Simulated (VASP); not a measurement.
# MgTe in VASP: single point with PBE

Aim: the single point of MgTe with PBE.

All numbers are computed with VASP 6.6.1; they aren't measurements. Logs are shortened: lines on timing, memory, paths and dates and some standing lists are left out, and cuts for length are marked.

**1. The cell of the first run**

The cell holds a slab with vacuum, 26 atoms: a = 4.603 Å, b = 6.510 Å, c = 41.618 Å, α = 90.00°, β = 90.00°, γ = 90.00°.

**2. Single point, PBE**

File INCAR:

```
ALGO = Normal ; DIPOL = 0.5 0.5 0.500
EDIFF = 1E-6 ; ENCUT = 520
GGA = PE ; GGA_COMPAT = False
IDIPOL = 3 ; ISIF = 2
ISMEAR = 0 ; LASPH = True
LCHARG = False ; LDIPOL = True
LREAL = False ; LWAVE = False
NBANDS = 71 ; NELM = 120
NELMDL = -8 ; PREC = Accurate
SIGMA = 0.03
```

File KPOINTS:

```
k-points
0
Gamma
  4 3 1
```

File POSCAR:

```
MgTe
1.0
    4.6030724389      0.0000000000      0.0000000000
    0.0000000000      6.5097275268      0.0000000000
    0.0000000000      0.0000000000     41.6184021350
Mg Te
13 13
Direct
    0.0000000000      0.0642448179      0.1814159462
    0.5000000000      0.4879103313      0.2207426219
    1.0000000000     -0.0076330366      0.2795116413
    0.5000000000      0.4922258602      0.3334842353
    1.0000000000     -0.0057942367      0.3894794882
    0.5000000000      0.4945290623      0.4445549389
    0.0000000000     -0.0050479079      0.5000003394
    0.5000000000      0.4945287184      0.5554458062
    1.0000000000     -0.0057948106      0.6105211255
    0.5000000000      0.4922260817      0.6665164043
    1.0000000000     -0.0076326478      0.7204890566
    0.5000000000      0.4879110048      0.7792581196
    0.0000000000      0.0642456237      0.8185848297
    0.5000000000      0.2643268340      0.1637024994
    1.0000000000      0.7399722318      0.2243497548
    0.5000000000      0.2444881680      0.2777092558
    1.0000000000      0.7420539717      0.3344467565
    0.5000000000      0.2442286405      0.3891286579
    0.0000000000      0.7444020624      0.4447584443
    0.5000000000      0.2451359458      0.5000003807
    1.0000000000      0.7444017641      0.5552422772
    0.5000000000      0.2442281106      0.6108721377
    1.0000000000      0.7420541097      0.6655540439
    0.5000000000      0.2444885440      0.7222915712
    0.0000000000      0.7399730433      0.7756510682
    0.5000000000      0.2643277134      0.8362982996
```

Potentials or basis: VASP PAW PBE potentials, release 64 (Mg, Te).

Command:

```
$ cat potpaw_PBE.64/Mg/POTCAR potpaw_PBE.64/Te/POTCAR > POTCAR
$ mpirun -np 1 vasp_std > vasp.out
```

OUTCAR:

```text
EDIFF = 1E-6
   ENCUT = 520
   GGA = PE
   ISIF = 2
   ISMEAR = 0
   LASPH = True
   LREAL = False
   NELM = 120
   NELMDL = -8
   PREC = Accurate

 ion  position               nearest neighbor table
   1  0.000  0.064  0.181-  14 2.75  14 2.75  15 2.77
   2  0.500  0.488  0.221-  14 2.78  15 2.83  15 2.83  16 2.85
   3  0.000  0.992  0.280-  17 2.81  15 2.82  16 2.83  16 2.83
   4  0.500  0.492  0.333-  17 2.82  17 2.82  18 2.82  16 2.83
   5  0.000  0.994  0.389-  19 2.82  17 2.82  18 2.82  18 2.82
   6  0.500  0.495  0.445-  19 2.82  19 2.82  20 2.82  18 2.82
   7  0.000  0.995  0.500-  19 2.82  21 2.82  20 2.82  20 2.82
   8  0.500  0.495  0.555-  21 2.82  21 2.82  20 2.82  22 2.82
   9  0.000  0.994  0.611-  21 2.82  23 2.82  22 2.82  22 2.82
  10  0.500  0.492  0.667-  23 2.82  23 2.82  22 2.82  24 2.83
  11  0.000  0.992  0.720-  23 2.81  25 2.82  24 2.83  24 2.83
  12  0.500  0.488  0.779-  26 2.78  25 2.83  25 2.83  24 2.85
  13  0.000  0.064  0.819-  26 2.75  26 2.75  25 2.77
  14  0.500  0.264  0.164-   1 2.75   1 2.75   2 2.78
  15  0.000  0.740  0.224-   1 2.77   3 2.82   2 2.83   2 2.83
  16  0.500  0.244  0.278-   4 2.83   3 2.83   3 2.83   2 2.85
  17  0.000  0.742  0.334-   3 2.81   5 2.82   4 2.82   4 2.82
  18  0.500  0.244  0.389-   5 2.82   5 2.82   4 2.82   6 2.82
  19  0.000  0.744  0.445-   5 2.82   6 2.82   6 2.82   7 2.82
  20  0.500  0.245  0.500-   7 2.82   7 2.82   8 2.82   6 2.82
  21  0.000  0.744  0.555-   9 2.82   8 2.82   8 2.82   7 2.82
  22  0.500  0.244  0.611-   9 2.82   9 2.82  10 2.82   8 2.82
  23  0.000  0.742  0.666-  11 2.81   9 2.82  10 2.82  10 2.82
  24  0.500  0.244  0.722-  10 2.83  11 2.83  11 2.83  12 2.85
  25  0.000  0.740  0.776-  13 2.77  11 2.82  12 2.83  12 2.83
  26  0.500  0.264  0.836-  13 2.75  13 2.75  12 2.78

  LATTYP: Found a simple orthorhombic cell.
 ALAT       =     4.6030724389
 B/A-ratio  =     1.4142135743
 C/A-ratio  =     9.0414397530

  Lattice vectors:

 A1 = (   4.6030724389,   0.0000000000,   0.0000000000)
 A2 = (   0.0000000000,   6.5097275268,   0.0000000000)
 A3 = (   0.0000000000,   0.0000000000,  41.6184021350)

Analysis of symmetry for initial positions (statically):
=====================================================================
 Subroutine PRICEL returns:
 Original cell was already a primitive cell.

 Routine SETGRP: Setting up the symmetry group for a
 simple orthorhombic supercell.

 Subroutine GETGRP returns: Found  4 space group operations
 (whereof  4 operations were pure point group operations)
 out of a pool of  8 trial point group operations.

The static configuration has the point symmetry C_2v.
[... 154 lines left out ...]
   NUPDOWN=      -1.0000    fix difference up-down
   EMIN   =  10.00;   EMAX   =-10.00  energy-range for DOS
   EFERMI =   0.00;   METHOD = LEGACY
   ISMEAR =     0;   SIGMA  =   0.03  broadening in eV -4-tet -1-fermi 0-gaus
   EFERMI_NEDOS =   21; number of points for ismear=-14 and -15
   IALGO  =     38    algorithm
   IMIX   =      4    mixing-type and parameters
     AMIX     =   0.40;   BMIX     =  1.00
     AMIX_MAG =   1.60;   BMIX_MAG =  1.00
  volume/ion in A,a.u.               =      47.96       323.68
  Fermi-wavevector in a.u.,A,eV,Ry     =   0.715244  1.351614  6.960377  0.511573
  Thomas-Fermi vector in A             =   1.803353
   LORBIT       =      0    0 simple, 1 ext, 2 COOP (PROOUT), +10 PAW based schemes
   GGA     = PE    functional components
   LHFCALC =     F    Hartree Fock is set to
   AEXX    =    0.0000 exact exchange contribution
   IVDW    =     0    specifies the selected vdW correction
   LEPSILON=     F    determine dielectric tensor
   LRPA    =     F    only Hartree local field effects (RPA)
 non-spin polarized calculation
 Gauss-broadening in eV      SIGMA  =   0.03
  energy-cutoff  :      520.00
  volume of cell :     1247.08
 maximum number of plane-waves:     33660
 NGX is ok and might be reduce to    36
   NGX = 17   NGY = 25   NGZ =155

 number of electron     104.0000001 magnetization

 dipolmoment           0.000000      0.000000     -0.001902 electrons x Angstroem

 Free energy of the ion-electron system (eV)
  ---------------------------------------------------
  ext. energy  EPLUGINS =         0.00000000
  ---------------------------------------------------
  free energy    TOTEN  =       -82.01187454 eV

  energy without entropy =      -82.01187454  energy(sigma->0) =      -82.01187454

 E-fermi :  -0.2608     XC(G=0):  -5.8700

 val. band max:       -0.3912136177   @ k =   0.0000   0.0000   0.0000
 cond. band min:       1.9833647013   @ k =   0.0000   0.0000   0.0000
 fundamental gap:      2.3745783190
 Fermi energy:        -0.2607620898

 k-point     1 :       0.0000    0.0000    0.0000
  band No.  band energies     occupation
      1     -10.4847      2.00000
      2     -10.4331      2.00000
      3     -10.3529      2.00000
      4     -10.2519      2.00000
      5     -10.1344      2.00000
      6     -10.0060      2.00000
[... 391 lines left out ...]
     63       3.4826      0.00000
     64       3.6384      0.00000
 [bands above 64 left out]

------------------------ aborting loop because EDIFF is reached ----------------------------------------

 vacuum level on the upper side and lower side of the slab       (xc-potential included)        -0.184        -0.173

  FORCE on cell =-STRESS in cart. coord.  units (eV):
  Direction    XX          YY          ZZ          XY          YZ          ZX
  --------------------------------------------------------------------------------------
  -------------------------------------------------------------------------------------
  Total       -0.4843030     -0.7470142     -0.3179910      0.0000000      0.0000000      0.0000000
  in kB       -0.6222025     -0.9597174     -0.4085351      0.0000000      0.0000000      0.0000000
  external PRESSURE =      -0.6634850 kB  Pullay stress =       0.0000000 kB

 VOLUME and BASIS-vectors are now :
 -----------------------------------------------------------------------------
  energy-cutoff  :      520.00
  volume of cell :     1247.08
      direct lattice vectors                 reciprocal lattice vectors
     4.603072439  0.000000000  0.000000000     0.217246201  0.000000000  0.000000000
     0.000000000  6.509727527  0.000000000     0.000000000  0.153616261  0.000000000
     0.000000000  0.000000000 41.618402135     0.000000000  0.000000000  0.024027833

 POSITION                                       TOTAL-FORCE (eV/Angst)
 -----------------------------------------------------------------------------------
      0.00000      0.41822      7.55024         0.000000      0.015931     -0.001897
      2.30154      3.17616      9.18696         0.000000      0.020744     -0.004069
      0.00000      6.46004     11.63283         0.000000      0.002936      0.008745
      2.30154      3.20426     13.87908         0.000000     -0.011831     -0.010290
      0.00000      6.47201     16.20951         0.000000     -0.000829      0.004124
      2.30154      3.21925     18.50167         0.000000     -0.007925     -0.003673
[... 18 lines left out ...]
      0.00000      4.81702     32.28136         0.000000     -0.020214     -0.001152
      2.30154      1.72070     34.80540        -0.000000     -0.008675     -0.001072
 -----------------------------------------------------------------------------------
    total drift:                               -0.000000      0.000056     -0.107903

  FREE ENERGIE OF THE ION-ELECTRON SYSTEM (eV)
  ---------------------------------------------------
  free  energy   TOTEN  =       -82.0118745360 eV

  energy  without entropy=      -82.0118745360  energy(sigma->0) =      -82.01187454

 vacuum level on the upper side and lower side of the slab         5.253         5.265
```

OSZICAR:

```text
N       E                     dE             d eps       ncg     rms          rms(c)
DAV:   1     0.496057483790E+03    0.49606E+03   -0.32277E+04   852   0.107E+03
DAV:   2    -0.196301638204E+02   -0.51569E+03   -0.49805E+03  1148   0.158E+02
DAV:   3    -0.819645410735E+02   -0.62334E+02   -0.61992E+02  1032   0.564E+01
[... 19 lines left out ...]
DAV:  23    -0.820118595212E+02   -0.84028E-05   -0.49218E-07   689   0.203E-03    0.128E-03
DAV:  24    -0.820118648741E+02   -0.53530E-05   -0.22428E-07   697   0.121E-03    0.148E-03
DAV:  25    -0.820118682153E+02   -0.33412E-05   -0.57801E-08   633   0.710E-04    0.419E-04
DAV:  26    -0.820118737984E+02   -0.55831E-05   -0.14770E-07   641   0.865E-04    0.699E-04
DAV:  27    -0.820118745360E+02   -0.73760E-06   -0.29017E-08   648   0.503E-04
   1 F= -.82011875E+02 E0= -.82011875E+02  d E =-.950567E-11
```

It took 56 min on 1 thread of Intel Xeon 8259CL, shared host; peak memory 1.2 GiB.

Results:

- Free energy: -82.0119 eV
- Largest force: 0.021 eV/Å
- Band gap on the k mesh: 2.37 eV

Forces in eV/Å, atoms in the order of the input:
```
Mg   0.000  0.016 -0.002
Mg   0.000  0.021 -0.004
Mg   0.000  0.003  0.009
Mg   0.000 -0.012 -0.010
Mg   0.000 -0.001  0.004
Mg   0.000 -0.008 -0.004
Mg   0.000  0.000  0.000
Mg   0.000 -0.008  0.004
Mg   0.000 -0.001 -0.004
Mg   0.000 -0.012  0.010
Mg   0.000  0.003 -0.009
Mg   0.000  0.021  0.004
Mg   0.000  0.016  0.002
Te   0.000 -0.009  0.001
Te   0.000 -0.020  0.001
Te   0.000  0.002  0.015
Te   0.000  0.006  0.001
Te   0.000  0.002  0.006
Te   0.000  0.002 -0.001
Te   0.000 -0.004  0.000
Te   0.000  0.002  0.001
Te   0.000  0.002 -0.006
Te   0.000  0.006 -0.001
Te   0.000  0.002 -0.015
Te   0.000 -0.020 -0.001
Te   0.000 -0.009 -0.001
```

Levels at points of the mesh, in eV from the valence-band top:
```csv
k point,band 49,band 50,band 51,band 52,band 53,band 54,band 55,band 56
"(0.00, 0.00, 0.00)",-0.04,-0.03,-0.01,0.00,2.37,2.61,2.90,2.99
"(0.50, 0.00, 0.00)",-0.54,-0.49,-0.20,-0.19,2.67,2.71,2.98,3.14
```

Caveat: spin-orbit coupling is left out, which moves the levels of the heavy elements.
